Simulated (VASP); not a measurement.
# Ru in VASP: single point with LDA

Aim: the single point of Ru with LDA.

All numbers are computed with VASP 6.6.1; they aren't measurements. Logs are shortened: lines on timing, memory, paths and dates and some standing lists are left out, and cuts for length are marked.

**1. The cell of the first run**

The cell holds a slab with vacuum, 4 atoms: a = 2.674 Å, b = 2.674 Å, c = 23.262 Å, α = 90.00°, β = 90.00°, γ = 120.00°.

**2. Single point, LDA**

Input file INCAR:

```
SYSTEM = Ru
ALGO = Normal
DIPOL = 0.5 0.5 0.307
EDIFF = 1E-6
ENCUT = 400
GGA_COMPAT = .FALSE.
IDIPOL = 3
ISIF = 2
ISMEAR = 0
LASPH = .TRUE.
LCHARG = .FALSE.
LDIPOL = .TRUE.
LREAL = .FALSE.
LWAVE = .FALSE.
NBANDS = 36
NELM = 120
NELMDL = -8
PREC = Accurate
SIGMA = 0.1
```

Input file KPOINTS:

```
k-points
0
G
  12 12 1
  0 0 0
```

Input file POSCAR:

```
Ru
1.0
    2.6740588489      0.0000000000      0.0000000000
   -1.3370294244      2.3158028943      0.0000000000
    0.0000000000      0.0000000000     23.2622039167
Ru
4
Direct
    0.6666666667      0.3333333333      0.1719527528
    0.3333333333      0.6666666667      0.2628031512
    0.6666666667      0.3333333333      0.3532811882
    0.3333333333      0.6666666667      0.4411535534
```

Potentials or basis: VASP PAW LDA potentials, release 64 (Ru_pv).

Launch:

```bash
$ cat potpaw_LDA.64/Ru_pv/POTCAR > POTCAR
$ mpirun -np 1 vasp_std > vasp.out
```

OUTCAR:

```text
SYSTEM = Ru
   EDIFF = 1E-6
   ENCUT = 400
   ISIF = 2
   ISMEAR = 0
   LASPH = .TRUE.
   LREAL = .FALSE.
   NELM = 120
   NELMDL = -8
   PREC = Accurate

 ion  position               nearest neighbor table
   1  0.667  0.333  0.172-   2 2.62   2 2.62   2 2.62
   2  0.333  0.667  0.263-   3 2.61   3 2.61   3 2.61   1 2.62   1 2.62   1 2.62
   3  0.667  0.333  0.353-   4 2.56   4 2.56   4 2.56   2 2.61   2 2.61   2 2.61
   4  0.333  0.667  0.441-   3 2.56   3 2.56   3 2.56

  LATTYP: Found a hexagonal cell.
 ALAT       =     2.6740588489
 C/A-ratio  =     8.6992116596

  Lattice vectors:

 A1 = (   2.6740588489,   0.0000000000,   0.0000000000)
 A2 = (  -1.3370294244,   2.3158028943,   0.0000000000)
 A3 = (   0.0000000000,   0.0000000000,  23.2622039167)

Analysis of symmetry for initial positions (statically):
=====================================================================
 Subroutine PRICEL returns:
 Original cell was already a primitive cell.

 Routine SETGRP: Setting up the symmetry group for a
 hexagonal supercell.

 Subroutine GETGRP returns: Found  6 space group operations
 (whereof  6 operations were pure point group operations)
 out of a pool of 24 trial point group operations.

The static configuration has the point symmetry C_3v.

Analysis of symmetry for dynamics (positions and initial velocities):
=====================================================================
 Subroutine PRICEL returns:
 Original cell was already a primitive cell.

 Routine SETGRP: Setting up the symmetry group for a
 hexagonal supercell.

 Subroutine GETGRP returns: Found  6 space group operations
 (whereof  6 operations were pure point group operations)
 out of a pool of 24 trial point group operations.

The dynamic configuration has the point symmetry C_3v.

 Subroutine INISYM returns: Found  6 space group operations
 (whereof  6 operations are pure point group operations),
 and found     1 'primitive' translations

----------------------------------------------------------------------------------------

                                     Primitive cell

  volume of cell :     144.0534

  direct lattice vectors                    reciprocal lattice vectors
     2.674058849  0.000000000  0.000000000     0.373963348  0.215907840  0.000000000
    -1.337029424  2.315802894  0.000000000     0.000000000  0.431815679  0.000000000
     0.000000000  0.000000000 23.262203917     0.000000000  0.000000000  0.042988188

  length of vectors
     2.674058849  2.674058849 23.262203917     0.431815679  0.431815679  0.042988188

  position of ions in fractional coordinates (direct lattice)
     0.666666667  0.333333333  0.171952753
     0.333333333  0.666666667  0.262803151
     0.666666667  0.333333333  0.353281188
     0.333333333  0.666666667  0.441153553

  ion indices of the primitive-cell ions
   primitive index   ion index
                 1           1
                 2           2
                 3           3
                 4           4

----------------------------------------------------------------------------------------

 KPOINTS: k-points

Automatic generation of k-mesh.
 Grid dimensions read from file:
 generate k-points for:   12   12    1

 Generating k-lattice:

  Cartesian coordinates                     Fractional coordinates (reciprocal lattice)
     0.031163612  0.017992320  0.000000000     0.083333333  0.000000000  0.000000000
     0.000000000  0.035984640  0.000000000     0.000000000  0.083333333  0.000000000
     0.000000000  0.000000000  0.042988188     0.000000000  0.000000000  1.000000000

  Length of vectors
     0.035984640  0.035984640  0.042988188

  Shift w.r.t. Gamma in fractional coordinates (k-lattice)
     0.000000000  0.000000000  0.000000000

 Subroutine IBZKPT returns following result:
 ===========================================

 Found     19 irreducible k-points:

 Following reciprocal coordinates:
            Coordinates               Weight
  0.000000  0.000000  0.000000      1.000000
  0.083333  0.000000  0.000000      6.000000
  0.166667  0.000000  0.000000      6.000000
  0.250000 -0.000000  0.000000      6.000000
  0.333333  0.000000  0.000000      6.000000
  0.416667  0.000000  0.000000      6.000000
[... 11 lines left out ...]
  0.333333  0.250000  0.000000     12.000000
  0.333333  0.333333  0.000000      2.000000
   k-points           NKPTS =     19   k-points in BZ     NKDIM =     19   number of bands    NBANDS=     36
   number of dos      NEDOS =    301   number of ions     NIONS =      4
   total plane-waves  NPLWV =  51840
   dimension x,y,z NGX =    18 NGY =   18 NGZ =  160
   dimension x,y,z NGXF=    36 NGYF=   36 NGZF=  320
   ions per type =               4
   NGX,Y,Z   is equivalent  to a cutoff of  11.19, 11.19, 11.43 a.u.
   NGXF,Y,Z  is equivalent  to a cutoff of  22.38, 22.38, 22.87 a.u.
 SYSTEM =  Ru
   PREC   = accura    normal or accurate (medium, high low for compatibility)
   ISTART =      0    job   : 0-new  1-cont  2-samecut
   ICHARG =      2    charge: 1-file 2-atom 10-const
   ISPIN  =      1    spin polarized calculation?
   LNONCOLLINEAR =      F non collinear calculations
   LSORBIT =      F    spin-orbit coupling
   LASPH  =      T    aspherical Exc in radial PAW
   ENCUT  =  400.0 eV  29.40 Ry    5.42 a.u.   4.36  4.36 37.93*2*pi/ulx,y,z
   NELM   =    120;   NELMIN=  2; NELMDL= -8     # of ELM steps
   EDIFF  = 0.1E-05   stopping-criterion for ELM
   LREAL  =      F    real-space projection
   EDIFFG = 0.1E-04   stopping-criterion for IOM
   NSW    =      0    number of steps for IOM
   IBRION =     -1    ionic relax: 0-MD 1-quasi-New 2-CG
   NFREE  =      0    steps in history (QN), initial steepest desc. (CG)
   ISIF   =      2    stress and relaxation
   ISYM   =      2    0-nonsym 1-usesym 2-fastsym
   POTIM  = 0.5000    time-step for ionic-motion
   TEBEG  =    0.0;   TEEND  =   0.0 temperature during run
   PSTRESS=    0.0 pullay stress
   NELECT =      56.0000    total number of electrons
   NUPDOWN=      -1.0000    fix difference up-down
   EMIN   =  10.00;   EMAX   =-10.00  energy-range for DOS
   EFERMI =   0.00;   METHOD = LEGACY
   ISMEAR =     0;   SIGMA  =   0.10  broadening in eV -4-tet -1-fermi 0-gaus
   EFERMI_NEDOS =   21; number of points for ismear=-14 and -15
   IALGO  =     38    algorithm
   IMIX   =      4    mixing-type and parameters
     AMIX     =   0.40;   BMIX     =  1.00
     AMIX_MAG =   1.60;   BMIX_MAG =  1.00
  volume/ion in A,a.u.               =      36.01       243.03
  Fermi-wavevector in a.u.,A,eV,Ry     =   1.194803  2.257851 19.423060  1.427555
  Thomas-Fermi vector in A             =   2.330784
   LORBIT       =      0    0 simple, 1 ext, 2 COOP (PROOUT), +10 PAW based schemes
   GGA     = CA    functional components
   LHFCALC =     F    Hartree Fock is set to
   AEXX    =    0.0000 exact exchange contribution
   IVDW    =     0    specifies the selected vdW correction
   LEPSILON=     F    determine dielectric tensor
   LRPA    =     F    only Hartree local field effects (RPA)
 non-spin polarized calculation
 Gauss-broadening in eV      SIGMA  =   0.10
  energy-cutoff  :      400.00
  volume of cell :      144.05
 maximum number of plane-waves:      2709
 NGX is ok and might be reduce to    18

 dipolmoment           0.000000      0.000000      0.001947 electrons x Angstroem

 number of electron      56.0000026 magnetization

 dipolmoment           0.000000      0.000000     -0.001031 electrons x Angstroem

 Free energy of the ion-electron system (eV)
  ---------------------------------------------------
  ext. energy  EPLUGINS =         0.00000000
  ---------------------------------------------------
  free energy    TOTEN  =       -40.28231043 eV

  energy without entropy =      -40.26028702  energy(sigma->0) =      -40.27129873

 E-fermi :   1.4627     XC(G=0):  -6.2332

 val. band max:        1.4397175706   @ k =   0.2500   0.0833   0.0000
 cond. band min:       1.4673150873   @ k =   0.2500  -0.0000   0.0000
 fundamental gap:      0.0275975166
 Fermi energy:         1.4627375065

 k-point     1 :       0.0000    0.0000    0.0000
  band No.  band energies     occupation
      1     -42.1397      2.00000
      2     -41.6192      2.00000
      3     -41.2125      2.00000
      4     -41.2125      2.00000
      5     -41.0955      2.00000
      6     -41.0955      2.00000
[... 28 lines left out ...]
     35       2.6740      0.00000
     36       2.7341      0.00000

 k-point     2 :       0.0833    0.0000    0.0000
  band No.  band energies     occupation
      1     -42.1191      2.00000
      2     -41.6235      2.00000
      3     -41.2609      2.00000
      4     -41.2293      2.00000
      5     -41.1835      2.00000
      6     -41.1073      2.00000
[... 28 lines left out ...]
     35       2.8071      0.00000
     36       3.2300      0.00000

 k-point     3 :       0.1667    0.0000    0.0000
  band No.  band energies     occupation
      1     -42.0637      2.00000
      2     -41.6621      2.00000
      3     -41.3887      2.00000
      4     -41.3293      2.00000
      5     -41.2750      2.00000
      6     -41.1401      2.00000
[... 28 lines left out ...]
     35       2.9595      0.00000
     36       4.3122      0.00000
[... 547 lines left out ...]
 k-point    18 :       0.3333    0.2500    0.0000
  band No.  band energies     occupation
      1     -42.0082      2.00000
      2     -41.9538      2.00000
      3     -41.7833      2.00000
      4     -41.6238      2.00000
      5     -41.5532      2.00000
      6     -41.5192      2.00000
[... 28 lines left out ...]
     35       8.9176      0.00000
     36       9.2839      0.00000

 k-point    19 :       0.3333    0.3333    0.0000
  band No.  band energies     occupation
      1     -41.9419      2.00000
      2     -41.9123      2.00000
      3     -41.8741      2.00000
      4     -41.6561      2.00000
      5     -41.5728      2.00000
      6     -41.5165      2.00000
[... 28 lines left out ...]
     35       9.2885      0.00000
     36      10.1398      0.00000

------------------------ aborting loop because EDIFF is reached ----------------------------------------

 vacuum level on the upper side and lower side of the slab       (xc-potential included)        -0.158        -0.126

  FORCE on cell =-STRESS in cart. coord.  units (eV):
  Direction    XX          YY          ZZ          XY          YZ          ZX
  --------------------------------------------------------------------------------------
  -------------------------------------------------------------------------------------
  Total       -3.8189460     -3.8189460     -1.3914185     -0.0000000     -0.0000000      0.0000000
  in kB      -42.4747362    -42.4747362    -15.4755093     -0.0000000     -0.0000000      0.0000000
  external PRESSURE =     -33.4749939 kB  Pullay stress =       0.0000000 kB

 VOLUME and BASIS-vectors are now :
 -----------------------------------------------------------------------------
  energy-cutoff  :      400.00
  volume of cell :      144.05
      direct lattice vectors                 reciprocal lattice vectors
     2.674058849  0.000000000  0.000000000     0.373963348  0.215907840  0.000000000
    -1.337029424  2.315802894  0.000000000     0.000000000  0.431815679  0.000000000
     0.000000000  0.000000000 23.262203917     0.000000000  0.000000000  0.042988188

 POSITION                                       TOTAL-FORCE (eV/Angst)
 -----------------------------------------------------------------------------------
      1.33703      0.77193      4.00000         0.000000      0.000000      0.630868
     -0.00000      1.54387      6.11338         0.000000     -0.000000     -0.690323
      1.33703      0.77193      8.21810        -0.000000     -0.000000     -0.021267
     -0.00000      1.54387     10.26220        -0.000000      0.000000      0.080723
 -----------------------------------------------------------------------------------
    total drift:                                0.000000      0.000000      0.000158

  FREE ENERGIE OF THE ION-ELECTRON SYSTEM (eV)
  ---------------------------------------------------
  free  energy   TOTEN  =       -40.2823104279 eV

  energy  without entropy=      -40.2602870243  energy(sigma->0) =      -40.27129873

 vacuum level on the upper side and lower side of the slab         6.765         6.798
```

It took 3.2 min on 1 thread of Intel Xeon (Emerald Rapids), shared host; peak memory 0.2 GiB.

Results:

| Quantity | Value |
| --- | --- |
| Free energy | -40.2823 eV |
| Largest force | 0.690 eV/Å |
| Band gap on the k mesh | zero (bands 28 and 29 overlap by 2.57 eV) |

Forces on the atoms (eV/Å):
```
Ru   0.000  0.000  0.631
Ru   0.000  0.000 -0.690
Ru   0.000  0.000 -0.021
Ru   0.000  0.000  0.081
```

The gap in the log of VASP goes by the Fermi energy; the results here count the filled bands.